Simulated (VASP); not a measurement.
# CdTeH2 in VASP: further runs

The runs below take CdTeH2 through single point, with PBE+D3(BJ).

Everything below comes from runs of VASP 6.6.1. Logs are shortened: lines on timing, memory, paths and dates and some standing lists are left out, and cuts for length are marked.

## Step 1: The cell of the first run

The cell holds a slab with vacuum, 4 atoms: a = 4.680 Å, b = 4.680 Å, c = 18.530 Å, α = 90.00°, β = 90.00°, γ = 120.00°.

## Step 2: Single point, PBE+D3(BJ)

File INCAR:

```
ALGO = Normal
DIPOL = 0.5 0.5 0.249
EDIFF = 1E-6
ENCUT = 400
GGA = PE
GGA_COMPAT = False
IDIPOL = 3
ISIF = 2
ISMEAR = 0
IVDW = 12
LASPH = True
LCHARG = False
LDIPOL = True
LREAL = False
LWAVE = False
NBANDS = 18
NELM = 120
NELMDL = -8
PREC = Accurate
SIGMA = 0.05
```

File KPOINTS:

```
k-points
0
Gamma
  6 6 1
```

File POSCAR:

```
CdTeH2
1.0
    4.6795477151      0.0000000000      0.0000000000
   -2.3397738575      4.0526071995      0.0000000000
    0.0000000000      0.0000000000     18.5299487853
Cd Te H
1 1 2
Direct
    0.3333333333      0.6666666667      0.2444663414
    0.6666666667      0.3333333333      0.2158667596
   -0.0400976438      0.0400976438      0.2687513518
    0.0400976438     -0.0400976438      0.2687513518
```

Potentials or basis: VASP PAW PBE potentials, release 64 (Cd, Te, H).

Launch:

```
> cat potpaw_PBE.64/Cd/POTCAR potpaw_PBE.64/Te/POTCAR potpaw_PBE.64/H/POTCAR > POTCAR
> mpirun -np 1 vasp_std > vasp.out
```

OUTCAR:

```text
EDIFF = 1E-6
   ENCUT = 400
   GGA = PE
   ISIF = 2
   ISMEAR = 0
   IVDW = 12
   LASPH = True
   LREAL = False
   NELM = 120
   NELMDL = -8
   PREC = Accurate
 IVDW          = 12

 ion  position               nearest neighbor table
   1  0.333  0.667  0.244-   2 2.75   2 2.75   2 2.75
   2  0.667  0.333  0.216-   1 2.75   1 2.75   1 2.75
   3  0.960  0.040  0.269-   4 0.65
   4  0.040  0.960  0.269-   3 0.65

  LATTYP: Found a hexagonal cell.
 ALAT       =     4.6795477151
 C/A-ratio  =     3.9597734468

  Lattice vectors:

 A1 = (   4.6795477151,   0.0000000000,   0.0000000000)
 A2 = (  -2.3397738575,   4.0526071995,   0.0000000000)
 A3 = (   0.0000000000,   0.0000000000,  18.5299487853)

Analysis of symmetry for initial positions (statically):
=====================================================================
 Subroutine PRICEL returns:
 Original cell was already a primitive cell.

 Routine SETGRP: Setting up the symmetry group for a
 hexagonal supercell.

 Subroutine GETGRP returns: Found  2 space group operations
 (whereof  2 operations were pure point group operations)
 out of a pool of 24 trial point group operations.

The static configuration has the point symmetry C_1h.

Analysis of symmetry for dynamics (positions and initial velocities):
=====================================================================
 Subroutine PRICEL returns:
 Original cell was already a primitive cell.

 Routine SETGRP: Setting up the symmetry group for a
 hexagonal supercell.

 Subroutine GETGRP returns: Found  2 space group operations
 (whereof  2 operations were pure point group operations)
 out of a pool of 24 trial point group operations.

The dynamic configuration has the point symmetry C_1h.

 Subroutine INISYM returns: Found  2 space group operations
 (whereof  2 operations are pure point group operations),
 and found     1 'primitive' translations

----------------------------------------------------------------------------------------

                                     Primitive cell

  volume of cell :     351.4088

  direct lattice vectors                    reciprocal lattice vectors
     4.679547715  0.000000000  0.000000000     0.213695866  0.123377366  0.000000000
[... 81 lines left out ...]
   NSW    =      0    number of steps for IOM
   IBRION =     -1    ionic relax: 0-MD 1-quasi-New 2-CG
   NFREE  =      0    steps in history (QN), initial steepest desc. (CG)
   ISIF   =      2    stress and relaxation
   ISYM   =      2    0-nonsym 1-usesym 2-fastsym
   POTIM  = 0.5000    time-step for ionic-motion
   TEBEG  =    0.0;   TEEND  =   0.0 temperature during run
   PSTRESS=    0.0 pullay stress
   NELECT =      20.0000    total number of electrons
   NUPDOWN=      -1.0000    fix difference up-down
   EMIN   =  10.00;   EMAX   =-10.00  energy-range for DOS
   EFERMI =   0.00;   METHOD = LEGACY
   ISMEAR =     0;   SIGMA  =   0.05  broadening in eV -4-tet -1-fermi 0-gaus
   EFERMI_NEDOS =   21; number of points for ismear=-14 and -15
   IALGO  =     38    algorithm
   IMIX   =      4    mixing-type and parameters
     AMIX     =   0.40;   BMIX     =  1.00
     AMIX_MAG =   1.60;   BMIX_MAG =  1.00
  volume/ion in A,a.u.               =      87.85       592.86
  Fermi-wavevector in a.u.,A,eV,Ry     =   0.629720  1.189998  5.395348  0.396547
  Thomas-Fermi vector in A             =   1.692106
   LORBIT       =      0    0 simple, 1 ext, 2 COOP (PROOUT), +10 PAW based schemes
   GGA     = PE    functional components
   LHFCALC =     F    Hartree Fock is set to
   AEXX    =    0.0000 exact exchange contribution
   IVDW    =    12    specifies the selected vdW correction
   LEPSILON=     F    determine dielectric tensor
   LRPA    =     F    only Hartree local field effects (RPA)
 non-spin polarized calculation
 Gauss-broadening in eV      SIGMA  =   0.05
  energy-cutoff  :      400.00
  volume of cell :      351.41
 maximum number of plane-waves:      6399
 NGX is ok and might be reduce to    32
   NGX = 15   NGY = 15   NGZ = 61

 dipolmoment           0.000000      0.000000      0.000001 electrons x Angstroem

 number of electron      20.0000007 magnetization

 dipolmoment           0.000000      0.000000     -0.095764 electrons x Angstroem

 Free energy of the ion-electron system (eV)
  ---------------------------------------------------
  ext. energy  EPLUGINS =         0.00000000
  ---------------------------------------------------
  free energy    TOTEN  =       -10.04791179 eV

  energy without entropy =      -10.04791179  energy(sigma->0) =      -10.04791179

 E-fermi :  -3.6723     XC(G=0):  -2.4084

 val. band max:       -3.9018866594   @ k =   0.0000   0.0000   0.0000
 cond. band min:      -2.0725249656   @ k =   0.0000   0.0000   0.0000
 fundamental gap:      1.8293616938
 Fermi energy:        -3.6722556962

 k-point     1 :       0.0000    0.0000    0.0000
  band No.  band energies     occupation
      1     -14.5718      2.00000
      2     -11.8932      2.00000
      3     -11.8666      2.00000
      4     -11.5869      2.00000
      5     -11.5855      2.00000
      6     -11.4111      2.00000
[... 250 lines left out ...]
      5     -11.6157      2.00000
      6     -11.0908      2.00000
[... 10 lines left out ...]
     17       3.6961      0.00000
     18       4.3107      0.00000

------------------------ aborting loop because EDIFF is reached ----------------------------------------

 vacuum level on the upper side and lower side of the slab       (xc-potential included)        -0.537         0.321

 Edisp (eV)   -0.44281

 E8    (eV) :    -0.1934

  FORCE on cell =-STRESS in cart. coord.  units (eV):
  Direction    XX          YY          ZZ          XY          YZ          ZX
  --------------------------------------------------------------------------------------
  -------------------------------------------------------------------------------------
  Total       5.11339     3.54472     0.12034    -1.35851     0.01717    -0.02974
  in kB      23.31349    16.16145     0.54864    -6.19385     0.07829    -0.13560
  external pressure =       13.34 kB  Pullay stress =        0.00 kB

 VOLUME and BASIS-vectors are now :
 -----------------------------------------------------------------------------
  energy-cutoff  :      400.00
  volume of cell :      351.41
      direct lattice vectors                 reciprocal lattice vectors
     4.679547715  0.000000000  0.000000000     0.213695866  0.123377366  0.000000000
    -2.339773857  4.052607199  0.000000000     0.000000000  0.246754731  0.000000000
     0.000000000  0.000000000 18.529948785     0.000000000  0.000000000  0.053966690

 POSITION                                       TOTAL-FORCE (eV/Angst)
 -----------------------------------------------------------------------------------
     -0.00000      2.70174      4.52995         0.085693     -0.049475     -0.319980
      2.33977      1.35087      4.00000        -0.009341      0.005393     -0.249327
      4.39809      0.16250      4.97995        -4.191290      2.419843      0.283772
     -2.05832      3.89011      4.97995         4.114939     -2.375761      0.285536
 -----------------------------------------------------------------------------------
    total drift:                                0.000009     -0.000005     -0.000587

  FREE ENERGIE OF THE ION-ELECTRON SYSTEM (eV)
  ---------------------------------------------------
  free  energy   TOTEN  =       -10.4907171418 eV

  energy  without entropy=      -10.4907171418  energy(sigma->0) =      -10.49071714

 vacuum level on the upper side and lower side of the slab         1.047         1.924
```

OSZICAR:

```text
N       E                     dE             d eps       ncg     rms          rms(c)
DAV:   1     0.131708924100E+03    0.13171E+03   -0.54885E+03   468   0.622E+02
DAV:   2    -0.895234806448E+00   -0.13260E+03   -0.12672E+03   590   0.169E+02
DAV:   3    -0.112815055671E+02   -0.10386E+02   -0.10353E+02   542   0.617E+01
[... 18 lines left out ...]
DAV:  22    -0.100479016260E+02   -0.94192E-05   -0.44975E-07   428   0.267E-03    0.709E-04
DAV:  23    -0.100479062611E+02   -0.46350E-05   -0.13330E-07   406   0.128E-03    0.266E-04
DAV:  24    -0.100479099315E+02   -0.36705E-05   -0.17930E-07   404   0.112E-03    0.224E-04
DAV:  25    -0.100479112702E+02   -0.13387E-05   -0.44358E-08   398   0.761E-04    0.152E-04
DAV:  26    -0.100479117929E+02   -0.52266E-06   -0.10768E-08   412   0.371E-04
   1 F= -.10490717E+02 E0= -.10490717E+02  d E =-.610283E-12
```

Wall time 55 s (1 thread of AMD EPYC 9R45 (Zen 5), shared host); peak memory 0.35 GiB.

Results:

```yaml
Free_energy: -10.4907 eV
Largest_force: 4.848 eV/Å
Band_gap_on_the_k_mesh: 1.83 eV, direct
Dispersion_energy_per_atom: -0.111 eV
```

Forces in eV/Å, atoms in the order of the input:
```
Cd   0.086 -0.049 -0.320
Te  -0.009  0.005 -0.249
H   -4.191  2.420  0.284
H    4.115 -2.376  0.286
```

Caveat: spin-orbit coupling is left out, which moves the levels of the heavy elements.

## Step 3: Single point, PBE+D3(BJ)

INCAR: that of step 2 with these lines changed.

```diff
@@ -1,3 +1,3 @@
 ALGO = Normal
-DIPOL = 0.5 0.5 0.249
+DIPOL = 0.5 0.5 0.267
 EDIFF = 1E-6
```

KPOINTS is that of step 2.

POSCAR: that of step 2 with these lines changed.

```diff
@@ -10,3 +10,3 @@
     0.6666666667      0.3333333333      0.2158667596
-   -0.0400976438      0.0400976438      0.2687513518
-    0.0400976438     -0.0400976438      0.2687513518
+   -0.0400976438      0.0400976438      0.3032900334
+    0.0400976438     -0.0400976438      0.3032900334
```

Potentials or basis: VASP PAW PBE potentials, release 64 (Cd, Te, H).

Launch:

```
> cat potpaw_PBE.64/Cd/POTCAR potpaw_PBE.64/Te/POTCAR potpaw_PBE.64/H/POTCAR > POTCAR
> mpirun -np 1 vasp_std > vasp.out
```

Wall time 54 s (1 thread of AMD EPYC 9R45 (Zen 5), shared host); peak memory 0.35 GiB.

It converged, with:

- Free energy: -10.8662 eV
- Largest force: 4.918 eV/Å
- Band gap on the k mesh: 1.56 eV, direct
- Dispersion energy per atom: -0.108 eV

Forces in eV/Å, atoms in the order of the input:
```
Cd   0.044 -0.026 -0.294
Te   0.029 -0.016 -0.231
H   -4.254  2.456  0.258
H    4.181 -2.414  0.267
```

Levels at points of the mesh, in eV from the valence-band top:
```csv
k point,band 7,band 8,band 9,band 10,band 11,band 12,band 13,band 14
"(0.00, 0.00, 0.00)",-6.21,-0.62,0.00,0.00,1.56,4.04,4.56,5.04
"(0.50, 0.00, 0.00)",-6.23,-3.25,-1.21,-0.33,2.38,4.40,6.18,6.68
"(0.50, 0.50, 0.00)",-6.21,-3.30,-1.15,-0.39,2.32,4.36,6.14,6.69
```

Caveat: spin-orbit coupling is left out, which moves the levels of the heavy elements.

## Step 4: Single point, PBE+D3(BJ)

File INCAR:

```
PREC = Accurate
ENCUT = 400
EDIFF = 1E-6
ISMEAR = 0
SIGMA = 0.05
LREAL = F
LASPH = T
NELM = 120
ALGO = Normal
ISIF = 2
LWAVE = F
LCHARG = F
LDIPOL = T
IDIPOL = 3
DIPOL = 0.5 0.5 0.284
GGA = PE
IVDW = 12
NBANDS = 18
GGA_COMPAT = F
NELMDL = -8
```

File KPOINTS:

```
regular mesh
0
Gamma
  6 6 1
```

POSCAR: that of step 3 with these lines changed.

```diff
@@ -10,3 +10,3 @@
     0.6666666667      0.3333333333      0.2158667596
-   -0.0400976438      0.0400976438      0.3032900334
-    0.0400976438     -0.0400976438      0.3032900334
+   -0.0400976438      0.0400976438      0.3378287149
+    0.0400976438     -0.0400976438      0.3378287149
```

Launch:

```
> cat potpaw_PBE.64/Cd/POTCAR potpaw_PBE.64/Te/POTCAR potpaw_PBE.64/H/POTCAR > POTCAR
> mpirun -np 1 vasp_std > vasp.out
```

Wall time 56 s (1 thread of AMD EPYC 9R45 (Zen 5), shared host); peak memory 0.35 GiB.

It converged, with:

| Property | Result |
| --- | --- |
| Free energy | -11.1142 eV |
| Largest force | 4.904 eV/Å |
| Band gap on the k mesh | 1.37 eV, direct |
| Dispersion energy per atom | -0.102 eV |

Forces on the atoms (eV/Å):
```
Cd   0.020 -0.011 -0.144
Te   0.022 -0.013 -0.103
H   -4.246  2.451  0.120
H    4.204 -2.427  0.127
```

Levels at points of the mesh, in eV from the valence-band top:
```csv
k point,band 6,band 7,band 8,band 9,band 10,band 11,band 12,band 13,band 14,band 15
"(0.00, 0.00, 0.00)",-7.61,-6.16,-0.92,0.00,0.00,1.37,4.38,5.01,5.22,5.32
"(0.50, 0.00, 0.00)",-7.39,-6.08,-3.55,-1.12,-0.37,2.40,3.94,5.97,6.70,6.78
"(0.50, 0.50, 0.00)",-7.39,-6.06,-3.56,-1.11,-0.40,2.34,3.88,5.83,6.72,7.27
```

Caveat: spin-orbit coupling is left out, which moves the levels of the heavy elements.

## Step 5: Single point, PBE+D3(BJ)

File INCAR:

```
SYSTEM = CdTeH2
  PREC = Accurate
  ENCUT = 400
  EDIFF = 1E-6
  ISMEAR = 0
  SIGMA = 0.05
  LREAL = .FALSE.
  LASPH = .TRUE.
  NELM = 120
  ALGO = Normal
  ISIF = 2
  LWAVE = .FALSE.
  LCHARG = .FALSE.
  LDIPOL = .TRUE.
  IDIPOL = 3
  DIPOL = 0.5 0.5 0.307
  GGA = PE
  IVDW = 12
  NBANDS = 18
  GGA_COMPAT = .FALSE.
  NELMDL = -8
```

File KPOINTS:

```
Automatic mesh
0
G
  6 6 1
  0 0 0
```

POSCAR: that of step 4 with these lines changed.

```diff
@@ -10,3 +10,3 @@
     0.6666666667      0.3333333333      0.2158667596
-   -0.0400976438      0.0400976438      0.3378287149
-    0.0400976438     -0.0400976438      0.3378287149
+   -0.0400976438      0.0400976438      0.3847797351
+    0.0400976438     -0.0400976438      0.3847797351
```

Launch:

```
> cat potpaw_PBE.64/Cd/POTCAR potpaw_PBE.64/Te/POTCAR potpaw_PBE.64/H/POTCAR > POTCAR
> mpirun -np 1 vasp_std > vasp.out
```

Wall time 53 s (1 thread of AMD EPYC 9R45 (Zen 5), shared host); peak memory 0.35 GiB.

The run converged. Its results:

```yaml
Free_energy: -11.2096 eV
Largest_force: 4.886 eV/Å
Band_gap_on_the_k_mesh: 1.30 eV, direct
Dispersion_energy_per_atom: -0.093 eV
```

Forces in eV/Å, atoms in the order of the input:
```
Cd   0.006 -0.003 -0.007
Te   0.008 -0.004 -0.009
H   -4.232  2.443  0.007
H    4.218 -2.435  0.010
```

Levels at points of the mesh, in eV from the valence-band top:
| k point | band 6 | band 7 | band 8 | band 9 | band 10 | band 11 | band 12 | band 13 | band 14 | band 15 |
| --- | --- | --- | --- | --- | --- | --- | --- | --- | --- | --- |
| (0.00, 0.00, 0.00) | -7.60 | -6.00 | -1.24 | 0.00 | 0.00 | 1.30 | 4.63 | 5.12 | 5.31 | 5.32 |
| (0.50, 0.00, 0.00) | -7.32 | -5.92 | -3.67 | -1.09 | -0.36 | 2.49 | 3.65 | 5.53 | 6.84 | 7.10 |
| (0.50, 0.50, 0.00) | -7.32 | -5.91 | -3.67 | -1.09 | -0.37 | 2.46 | 3.61 | 5.24 | 6.86 | 7.16 |

Caveat: spin-orbit coupling is left out, which moves the levels of the heavy elements.

## Step 6: Single point, PBE+D3(BJ)

File INCAR:

```
SYSTEM = CdTeH2
PREC = Accurate
ENCUT = 400
EDIFF = 1E-6
ISMEAR = 0
SIGMA = 0.05
LREAL = .False.
LASPH = .True.
NELM = 120
ALGO = Normal
ISIF = 2
LWAVE = .False.
LCHARG = .False.
LDIPOL = .True.
IDIPOL = 3
DIPOL = 0.5 0.5 0.334
GGA = PE
IVDW = 12
NBANDS = 18
GGA_COMPAT = .False.
NELMDL = -8
```

File KPOINTS:

```
regular mesh
0
Gamma
  6 6 1
  0 0 0
```

POSCAR: that of step 5 with these lines changed.

```diff
@@ -10,3 +10,3 @@
     0.6666666667      0.3333333333      0.2158667596
-   -0.0400976438      0.0400976438      0.3847797351
-    0.0400976438     -0.0400976438      0.3847797351
+   -0.0400976438      0.0400976438      0.4387464250
+    0.0400976438     -0.0400976438      0.4387464250
```

Potentials or basis: VASP PAW PBE potentials, release 64 (Cd, Te, H).

Launch:

```
> cat potpaw_PBE.64/Cd/POTCAR potpaw_PBE.64/Te/POTCAR potpaw_PBE.64/H/POTCAR > POTCAR
> mpirun -np 1 vasp_std > vasp.out
```

It took 47 s on 1 thread of AMD EPYC 9R45 (Zen 5), shared host; peak memory 0.35 GiB.

The run converged. Its results:

* Free energy: -11.1950 eV
* Largest force: 4.881 eV/Å
* Band gap on the k mesh: 1.28 eV, direct
* Dispersion energy per atom: -0.084 eV

Forces in eV/Å, atoms in the order of the input:
```
Cd   0.001 -0.001  0.025
Te   0.002 -0.001 -0.001
H   -4.227  2.440 -0.013
H    4.224 -2.439 -0.012
```

Levels at points of the mesh, in eV from the valence-band top:
```tsv
k point	band 6	band 7	band 8	band 9	band 10	band 11	band 12	band 13	band 14	band 15
(0.00, 0.00, 0.00)	-7.59	-5.94	-1.34	0.00	0.00	1.28	4.44	4.82	5.30	5.37
(0.50, 0.00, 0.00)	-7.31	-5.86	-3.69	-1.08	-0.35	2.54	3.58	5.26	6.88	6.93
(0.50, 0.50, 0.00)	-7.31	-5.85	-3.69	-1.08	-0.35	2.53	3.56	4.89	6.88	6.95
```

Caveat: spin-orbit coupling is left out, which moves the levels of the heavy elements.
